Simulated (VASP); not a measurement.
ZrB2: single point with PBE

The system is ZrB2.

```
Zr B
1.0
     4.31726    0.00000    0.00000
     0.00000    4.31726    0.00000
     0.00000    0.00000    4.72065
Zr B
2 4
Cartesian
  0.0000 0.0000 0.0000
  2.1586 2.1586 2.3603
  1.6180 1.6180 0.0000
  0.5406 3.7767 2.3603
  2.6992 2.6992 0.0000
  3.7767 0.5406 2.3603
```

- Program: VASP 6.6.1
- Task: single point
- Functional: PBE
- Potentials or basis: VASP PAW PBE potentials, release 64 (Zr_sv, B)
- Cutoff: 500 eV
- k mesh: 4 × 4 × 7
- Occupations: fermi-dirac, width 0.1 eV
- Spin: no spin polarisation
- Dipole correction: no
- Further INCAR settings: ALGO = Normal; EDIFF = 1e-06; NBANDS = 27

```yaml
Pressure: 0.1 GPa
Largest_force: 0.020 eV/Å
Band_gap_on_the_k_mesh: zero (bands 18 and 19 overlap by 1.93 eV)
```

Forces on the atoms (eV/Å):
```
Zr   0.000  0.000  0.000
Zr   0.000  0.000  0.000
B   -0.014 -0.014  0.000
B    0.014 -0.014  0.000
B    0.014  0.014  0.000
B   -0.014  0.014  0.000
```

Levels at points of the mesh, in eV from the Fermi level:
```csv
k point,band 14,band 15,band 16,band 17,band 18,band 19,band 20,band 21,band 22,band 23
"(0.00, 0.00, 0.00)",-2.34,-2.09,-2.09,-0.83,-0.83,0.31,0.31,0.80,0.88,2.10
"(0.50, 0.00, 0.00)",-2.64,-2.00,-2.00,0.24,0.24,0.69,0.69,1.84,1.84,2.77
"(0.50, 0.50, 0.00)",-2.28,-1.84,-1.84,-0.71,-0.71,-0.49,-0.49,2.19,2.19,3.02
```

It took 63 s on 1 thread of Intel Xeon 8481C, with other jobs on the host, peak memory 0.2 GiB.

Caveat: the k points lie up to 0.36 Å⁻¹ apart, too coarse for converged energies and pressures of a metal.
